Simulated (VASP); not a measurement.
# KBr (R-3m) in VASP: single point with PBE+D3(BJ)

Aim: the single point of KBr with PBE+D3(BJ).

Program: VASP 6.6.1. These are calculated values, not measurements. Logs are shortened: lines on timing, memory, paths and dates and some standing lists are left out, and cuts for length are marked.

### 1 The cell of the first run

Symmetry: R-3m, No. 166, trigonal system. The conventional cell has a = 4.650 Å, b = 4.650 Å, c = 11.320 Å, α = 90.00°, β = 90.00°, γ = 120.00°. K (site symmetry -3m) has 6 Br at 3.28 Å within 4.3 Å. Within 4.3 Å of Br (site symmetry -3m) lie 6 K at 3.28 Å.

### 2 Single point, PBE+D3(BJ)

Input file INCAR:

```
SYSTEM = KBr
PREC = Accurate ; ENCUT = 500
EDIFF = 1E-6 ; ISMEAR = 0
SIGMA = 0.01 ; LREAL = .FALSE.
LASPH = .TRUE. ; NELM = 120
ALGO = Normal ; ISIF = 2
LWAVE = .FALSE. ; LCHARG = .FALSE.
GGA = PE ; IVDW = 12
NBANDS = 15 ; ISYM = 0
GGA_COMPAT = .FALSE.
```

Input file KPOINTS:

```
Automatic mesh
0
Gamma
  3 3 3
  0.5 0.5 0.5
```

Input file POSCAR:

```
KBr
1.0
   -0.0137095909      3.2746171372      3.2746171372
    3.2746171372     -0.0137095909      3.2746171372
    3.2746171372      3.2746171372     -0.0137095909
K Br
1 1
Direct
    0.0000000000      0.0000000000      0.0000000000
    0.5000000000      0.5000000000      0.5000000000
```

Potentials or basis: VASP PAW PBE potentials, release 64 (K_sv, Br).

Run with:

```sh
cat potpaw_PBE.64/K_sv/POTCAR potpaw_PBE.64/Br/POTCAR > POTCAR
mpirun -np 1 vasp_std > vasp.out
```

OUTCAR:

```text
SYSTEM = KBr
   PREC = Accurate
   ENCUT = 500
   EDIFF = 1E-6
   ISMEAR = 0
   LREAL = .FALSE.
   LASPH = .TRUE.
   NELM = 120
   ISIF = 2
   GGA = PE
   IVDW = 12
   ISYM = 0
 IVDW          = 12

 ion  position               nearest neighbor table
   1  0.000  0.000  0.000-   2 3.28   2 3.28   2 3.28   2 3.28   2 3.28   2 3.28
   2  0.500  0.500  0.500-   1 3.28   1 3.28   1 3.28   1 3.28   1 3.28   1 3.28

IMPORTANT INFORMATION: All symmetrisations will be switched off!
NOSYMM: (Re-)initialisation of all symmetry stuff for point group C_1.

----------------------------------------------------------------------------------------

                                     Primitive cell

  volume of cell :      70.6692

  direct lattice vectors                    reciprocal lattice vectors
    -0.013709591  3.274617137  3.274617137    -0.151734055  0.152371979  0.152371979
     3.274617137 -0.013709591  3.274617137     0.152371979 -0.151734055  0.152371979
     3.274617137  3.274617137 -0.013709591     0.152371979  0.152371979 -0.151734055

  length of vectors
     4.631028260  4.631028260  4.631028260     0.263548219  0.263548219  0.263548219

  position of ions in fractional coordinates (direct lattice)
     0.000000000  0.000000000  0.000000000
     0.500000000  0.500000000  0.500000000

  ion indices of the primitive-cell ions
   primitive index   ion index
                 1           1
                 2           2

----------------------------------------------------------------------------------------

 KPOINTS: Automatic mesh

Automatic generation of k-mesh.
 Grid dimensions read from file:
 generate k-points for:    3    3    3

 Generating k-lattice:

  Cartesian coordinates                     Fractional coordinates (reciprocal lattice)
    -0.050578018  0.050790660  0.050790660     0.333333333  0.000000000  0.000000000
     0.050790660 -0.050578018  0.050790660     0.000000000  0.333333333  0.000000000
     0.050790660  0.050790660 -0.050578018     0.000000000  0.000000000  0.333333333

  Length of vectors
     0.087849406  0.087849406  0.087849406

  Shift w.r.t. Gamma in fractional coordinates (k-lattice)
     0.500000000  0.500000000  0.500000000

 Subroutine IBZKPT returns following result:
 ===========================================

 Found     14 irreducible k-points:

 Following reciprocal coordinates:
            Coordinates               Weight
  0.166667  0.166667  0.166667      2.000000
  0.500000  0.166667  0.166667      2.000000
  0.166667  0.500000  0.166667      2.000000
  0.166667  0.166667  0.500000      2.000000
 -0.166667  0.166667  0.166667      2.000000
  0.166667 -0.166667  0.166667      2.000000
  0.166667  0.166667 -0.166667      2.000000
  0.500000  0.500000  0.166667      2.000000
  0.500000 -0.166667  0.500000      2.000000
  0.166667  0.500000  0.500000      2.000000
 -0.166667  0.500000  0.166667      2.000000
  0.166667 -0.166667  0.500000      2.000000
  0.500000  0.166667 -0.166667      2.000000
  0.500000  0.500000  0.500000      1.000000
   k-points           NKPTS =     14   k-points in BZ     NKDIM =     14   number of bands    NBANDS=     15
   number of dos      NEDOS =    301   number of ions     NIONS =      2
   total plane-waves  NPLWV =  46656
   dimension x,y,z NGX =    36 NGY =   36 NGZ =   36
   dimension x,y,z NGXF=    72 NGYF=   72 NGZF=   72
   ions per type =               1   1
   NGX,Y,Z   is equivalent  to a cutoff of  12.92, 12.92, 12.92 a.u.
   NGXF,Y,Z  is equivalent  to a cutoff of  25.85, 25.85, 25.85 a.u.
 SYSTEM =  KBr
   PREC   = accura    normal or accurate (medium, high low for compatibility)
   ISTART =      0    job   : 0-new  1-cont  2-samecut
   ICHARG =      2    charge: 1-file 2-atom 10-const
   ISPIN  =      1    spin polarized calculation?
   LNONCOLLINEAR =      F non collinear calculations
   LSORBIT =      F    spin-orbit coupling
   LASPH  =      T    aspherical Exc in radial PAW
   ENCUT  =  500.0 eV  36.75 Ry    6.06 a.u.   8.44  8.44  8.44*2*pi/ulx,y,z
   NELM   =    120;   NELMIN=  2; NELMDL= -5     # of ELM steps
   EDIFF  = 0.1E-05   stopping-criterion for ELM
   LREAL  =      F    real-space projection
   EDIFFG = 0.1E-04   stopping-criterion for IOM
   NSW    =      0    number of steps for IOM
   IBRION =     -1    ionic relax: 0-MD 1-quasi-New 2-CG
   NFREE  =      0    steps in history (QN), initial steepest desc. (CG)
   ISIF   =      2    stress and relaxation
   ISYM   =      0    0-nonsym 1-usesym 2-fastsym
   POTIM  = 0.5000    time-step for ionic-motion
   TEBEG  =    0.0;   TEEND  =   0.0 temperature during run
   PSTRESS=    0.0 pullay stress
   NELECT =      16.0000    total number of electrons
   NUPDOWN=      -1.0000    fix difference up-down
   EMIN   =  10.00;   EMAX   =-10.00  energy-range for DOS
   EFERMI =   0.00;   METHOD = LEGACY
   ISMEAR =     0;   SIGMA  =   0.01  broadening in eV -4-tet -1-fermi 0-gaus
   EFERMI_NEDOS =   21; number of points for ismear=-14 and -15
   IALGO  =     38    algorithm
   IMIX   =      4    mixing-type and parameters
     AMIX     =   0.40;   BMIX     =  1.00
     AMIX_MAG =   1.60;   BMIX_MAG =  1.00
  volume/ion in A,a.u.               =      35.33       238.45
  Fermi-wavevector in a.u.,A,eV,Ry     =   0.997787  1.885545 13.545685  0.995580
  Thomas-Fermi vector in A             =   2.129967
   LORBIT       =      0    0 simple, 1 ext, 2 COOP (PROOUT), +10 PAW based schemes
   GGA     = PE    functional components
   LHFCALC =     F    Hartree Fock is set to
   AEXX    =    0.0000 exact exchange contribution
   IVDW    =    12    specifies the selected vdW correction
   LEPSILON=     F    determine dielectric tensor
   LRPA    =     F    only Hartree local field effects (RPA)
 non-spin polarized calculation
 Gauss-broadening in eV      SIGMA  =   0.01
  energy-cutoff  :      500.00
  volume of cell :       70.67
 maximum number of plane-waves:      1805
 NGX is ok and might be reduce to    36

 number of electron      15.9999999 magnetization

 Free energy of the ion-electron system (eV)
  ---------------------------------------------------
  ext. energy  EPLUGINS =         0.00000000
  ---------------------------------------------------
  free energy    TOTEN  =        -6.20849586 eV

  energy without entropy =       -6.20849586  energy(sigma->0) =       -6.20849586

 E-fermi :  -1.6836     XC(G=0):  -7.4386

 val. band max:       -1.7713533419   @ k =   0.1667   0.1667   0.1667
 cond. band min:       3.4769728333   @ k =   0.1667   0.1667   0.1667
 fundamental gap:      5.2483261752
 Fermi energy:        -1.6836199735

 k-point     1 :       0.1667    0.1667    0.1667
  band No.  band energies     occupation
      1     -29.4165      2.00000
      2     -14.0379      2.00000
      3     -12.8978      2.00000
      4     -12.8978      2.00000
      5     -12.8275      2.00000
      6      -2.0432      2.00000
      7      -1.7714      2.00000
      8      -1.7714      2.00000
      9       3.4770      0.00000
     10       5.8191      0.00000
     11       6.2508      0.00000
     12       6.2508      0.00000
     13       7.1373      0.00000
     14       7.1373      0.00000
     15      10.8978      0.00000

 k-point     2 :       0.5000    0.1667    0.1667
  band No.  band energies     occupation
      1     -29.4120      2.00000
      2     -14.1135      2.00000
      3     -12.9281      2.00000
      4     -12.9019      2.00000
      5     -12.6984      2.00000
      6      -2.6921      2.00000
      7      -2.0559      2.00000
      8      -2.0145      2.00000
      9       5.1413      0.00000
     10       6.0784      0.00000
     11       7.4035      0.00000
     12       7.4167      0.00000
     13       8.0437      0.00000
     14       9.0201      0.00000
     15       9.4383      0.00000

 k-point     3 :       0.1667    0.5000    0.1667
  band No.  band energies     occupation
      1     -29.4120      2.00000
      2     -14.1135      2.00000
      3     -12.9281      2.00000
      4     -12.9019      2.00000
      5     -12.6984      2.00000
      6      -2.6921      2.00000
      7      -2.0559      2.00000
      8      -2.0145      2.00000
      9       5.1413      0.00000
     10       6.0784      0.00000
     11       7.4035      0.00000
     12       7.4167      0.00000
     13       8.0437      0.00000
     14       9.0201      0.00000
     15       9.4383      0.00000

 k-point     4 :       0.1667    0.1667    0.5000
  band No.  band energies     occupation
      1     -29.4120      2.00000
      2     -14.1135      2.00000
      3     -12.9281      2.00000
      4     -12.9019      2.00000
      5     -12.6984      2.00000
      6      -2.6921      2.00000
      7      -2.0559      2.00000
      8      -2.0145      2.00000
      9       5.1413      0.00000
     10       6.0784      0.00000
     11       7.4035      0.00000
     12       7.4167      0.00000
     13       8.0437      0.00000
     14       9.0201      0.00000
     15       9.4383      0.00000
[... 127 lines left out ...]
 k-point    12 :       0.1667   -0.1667    0.5000
  band No.  band energies     occupation
      1     -29.4106      2.00000
      2     -14.0370      2.00000
      3     -12.9476      2.00000
      4     -12.9369      2.00000
      5     -12.7635      2.00000
      6      -2.5247      2.00000
      7      -2.2124      2.00000
      8      -2.0775      2.00000
      9       5.5644      0.00000
     10       5.9345      0.00000
     11       6.9482      0.00000
     12       7.5345      0.00000
     13       8.7318      0.00000
     14       9.0367      0.00000
     15       9.4440      0.00000

 k-point    13 :       0.5000    0.1667   -0.1667
  band No.  band energies     occupation
      1     -29.4106      2.00000
      2     -14.0370      2.00000
      3     -12.9476      2.00000
      4     -12.9369      2.00000
      5     -12.7635      2.00000
      6      -2.5247      2.00000
      7      -2.2124      2.00000
      8      -2.0775      2.00000
      9       5.5644      0.00000
     10       5.9345      0.00000
     11       6.9482      0.00000
     12       7.5345      0.00000
     13       8.7318      0.00000
     14       9.0367      0.00000
     15       9.4440      0.00000

 k-point    14 :       0.5000    0.5000    0.5000
  band No.  band energies     occupation
      1     -29.4118      2.00000
      2     -14.1657      2.00000
      3     -12.9023      2.00000
      4     -12.9023      2.00000
      5     -12.6425      2.00000
      6      -2.8837      2.00000
      7      -2.0299      2.00000
      8      -2.0299      2.00000
      9       4.9534      0.00000
     10       6.6437      0.00000
     11       8.1491      0.00000
     12       8.1491      0.00000
     13       8.4371      0.00000
     14       8.4371      0.00000
     15       9.3953      0.00000

------------------------ aborting loop because EDIFF is reached ----------------------------------------

 Edisp (eV)   -0.42082

 E8    (eV) :    -0.1968

  FORCE on cell =-STRESS in cart. coord.  units (eV):
  Direction    XX          YY          ZZ          XY          YZ          ZX
  --------------------------------------------------------------------------------------
  -------------------------------------------------------------------------------------
  Total       0.02262     0.02263     0.02261    -0.00659    -0.00662    -0.00660
  in kB       0.51277     0.51309     0.51259    -0.14952    -0.15002    -0.14966
  external pressure =        0.51 kB  Pullay stress =        0.00 kB

 VOLUME and BASIS-vectors are now :
 -----------------------------------------------------------------------------
  energy-cutoff  :      500.00
  volume of cell :       70.67
      direct lattice vectors                 reciprocal lattice vectors
    -0.013709591  3.274617137  3.274617137    -0.151734055  0.152371979  0.152371979
     3.274617137 -0.013709591  3.274617137     0.152371979 -0.151734055  0.152371979
     3.274617137  3.274617137 -0.013709591     0.152371979  0.152371979 -0.151734055

 POSITION                                       TOTAL-FORCE (eV/Angst)
 -----------------------------------------------------------------------------------
      0.00000      0.00000      0.00000        -0.000001      0.000002     -0.000005
      3.26776      3.26776      3.26776         0.000001     -0.000002      0.000005
 -----------------------------------------------------------------------------------
    total drift:                               -0.000012      0.000001     -0.000017

  FREE ENERGIE OF THE ION-ELECTRON SYSTEM (eV)
  ---------------------------------------------------
  free  energy   TOTEN  =        -6.6293187615 eV

  energy  without entropy=       -6.6293187615  energy(sigma->0) =       -6.62931876
```

Run time: 15 s. Hardware: 1 thread of Intel Xeon 8481C, shared host; peak memory 0.21 GiB.

Results:

```yaml
Free_energy: -6.6293 eV
Pressure: 0.1 GPa
Band_gap_on_the_k_mesh: 5.25 eV
Dispersion_energy_per_atom: -0.210 eV
```

Levels at points of the mesh, in eV from the valence-band top:
| k point | band 6 | band 7 | band 8 | band 9 | band 10 | band 11 |
| --- | --- | --- | --- | --- | --- | --- |
| (0.50, 0.50, 0.50) | -1.11 | -0.26 | -0.26 | 6.72 | 8.42 | 9.92 |

Caveat: the k points lie up to 0.55 Å⁻¹ apart; a shifted mesh leaves out Γ, where band edges can lie. Expect the measured gap to be larger: semilocal functionals such as PBE lack the derivative discontinuity.
